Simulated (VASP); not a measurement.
Crystal: Fe.

```
Fe
1.0
     2.79150    0.00000    0.00000
     0.00000    2.79150    0.00000
     0.00000    0.00000    2.79150
Fe
2
Direct
  0.00000 0.00000 0.00000
  0.50000 0.50000 0.50000
```

Base run:

| Property | Result |
| --- | --- |
| Program | VASP 6.6.1 |
| Functional | PBE |
| Potentials or basis | VASP PAW PBE potentials, release 64 (Fe) |
| Cutoff | 600 eV |
| k mesh | 18 × 18 × 18 |
| Occupations | fermi-dirac, width 0.05 eV |
| Spin | collinear spin, ferromagnetic start |
| Starting moments | [2.138, 2.138] μB |

Its results: pressure 9.0 GPa; net moment 4.23 μB per cell; site moments Fe +2.10 μB.

The run is repeated on the same cell with these changes: spin from collinear spin, ferromagnetic start to collinear spin, antiferromagnetic start; moments at the start from [2.14, 2.14] to [1.2, -1.2]. What comes out?

Pressure 0.0 GPa; net moment 0.00 μB per cell; site moments Fe +1.26, -1.26 μB.

Caveats: the cell stands under pressure (at least some runs); the antiferromagnetic order is the one typed at the start, and another may lie lower (at least some runs).

Of two timed runs behind this (PBE single point; inputs of 2 atoms), the shorter needed 2.6 min of wall time and the longer 3.5 min, on one MPI rank of virtual AMD Turin. Launch command: `mpirun -np 1 vasp_std > vasp.out`. The hosts were shared with other jobs.
